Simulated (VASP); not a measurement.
Write the native input for VASP 6.6.1 that does the following.

```yaml
Task: single point
Functional: PBE
Potentials_or_basis: VASP PAW PBE potentials, release 64 (Li_sv, F)
Cutoff: 750 eV
k_mesh: 7 × 7 × 7
Occupations: gaussian, width 0.01 eV
Spin: no spin polarisation
Dipole_correction: no
Further_INCAR_settings: ALGO = Normal; EDIFF = 1e-06; NBANDS = 12
```

The structure of LiF lies in POSCAR:

```
LiF
1.0
    0.0000000000      1.9587938960      1.9587938960
    1.9587938960      0.0000000000      1.9587938960
    1.9587938960      1.9587938960      0.0000000000
Li F
1 1
Direct
    0.0000000000      0.0000000000      0.0000000000
    0.5000000000      0.5000000000      0.5000000000
```

The input as run:

INCAR

```
SYSTEM = LiF
PREC = Accurate
ENCUT = 750
EDIFF = 1E-6
ISMEAR = 0
SIGMA = 0.01
LREAL = .False.
LASPH = .True.
NELM = 120
ALGO = Normal
ISIF = 2
LWAVE = .False.
LCHARG = .False.
GGA = PE
NBANDS = 12
GGA_COMPAT = .False.
```

KPOINTS

```
regular mesh
0
Gamma
  7 7 7
  0 0 0
```

Potentials or basis: VASP PAW PBE potentials, release 64 (Li_sv, F).

Launch:

```console
$ cat potpaw_PBE.64/Li_sv/POTCAR potpaw_PBE.64/F/POTCAR > POTCAR
$ mpirun -np 1 vasp_std > vasp.out
```

Results of the run:

```yaml
Pressure: 8.8 GPa
Band_gap_on_the_k_mesh: 9.86 eV
```

Caveat: the cell stands under pressure.

Run time: 9.2 s on 1 thread of Intel Xeon 8481C, on a shared host, peak memory 0.15 GiB.
